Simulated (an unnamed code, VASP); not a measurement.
Two plane-wave programs on CoPtO2

```
Co Pt O
1.0
     2.81018    0.00000    0.00000
    -1.40509    2.43369    0.00000
     1.06180    0.00000   17.69662
Co Pt O
3 3 6
Direct
  0.66667 0.33333 0.83333
  0.33333 0.66667 0.16667
  0.00000 0.00000 0.50000
  0.00000 0.00000 0.00000
  0.66667 0.33333 0.33333
  0.33333 0.66667 0.66667
  0.98555 0.99987 0.88780
  0.34778 0.66680 0.77887
  0.65222 0.33320 0.22113
  0.01445 0.00013 0.11220
  0.31888 0.66654 0.55447
  0.68112 0.33346 0.44553
```

Change from the starting cell: shear of c along a, cell held, atoms relaxed: +6.0 %.

Alike in both runs: functional PBEsol; k mesh 12 × 12 × 2; occupations gaussian, width 0.1 eV; no spin polarisation.

The unnamed code relaxed the structure, and its values are those at the end. VASP's run is a single point on that final structure, the one shown.

```csv
,VASP,unnamed code
version,VASP 6.6.1,unnamed code
potentials or method,"VASP PAW PBE potentials, release 64 (Co, Pt, O), cutoff 520 eV","scalar-relativistic, plane waves, PAW"
valence electrons in the cell,93,141
```

|  | VASP | unnamed code | unnamed code less VASP |
| --- | --- | --- | --- |
| gap on the k mesh at the Fermi level (eV) | none | none | - |
| pressure (GPa) | 0.1 | 0.0 | -0.13 |
| rms of the force components (eV/Å) | 0.005 | 0.001 | -0.0034 |

VASP's potentials were made for PBE, not for PBEsol. A gap of «none» marks a metal or a gap that the smearing closes. VASP's potentials hold 93 valence electrons a cell and the unnamed code's 141, so a difference there can come from the potentials and not from the codes. The unnamed code's warnings: stress scf threshold loose.

Neither program's run includes spin-orbit coupling.

Run times:

- unnamed code: 152 s of wall time on 1 thread of an Intel Xeon 6975P-C (Granite Rapids), started by `dft run input.yaml --threads 1 --pin off --max-ram 2560MiB --backend cpu --events-out ev --progress --plain --runs-dir out`.

Each run was timed once on a shared host, so it is rough. The unnamed code's time covers its whole relaxation, of 4 steps. The unnamed code was a development build. These times show the scale of the cost.
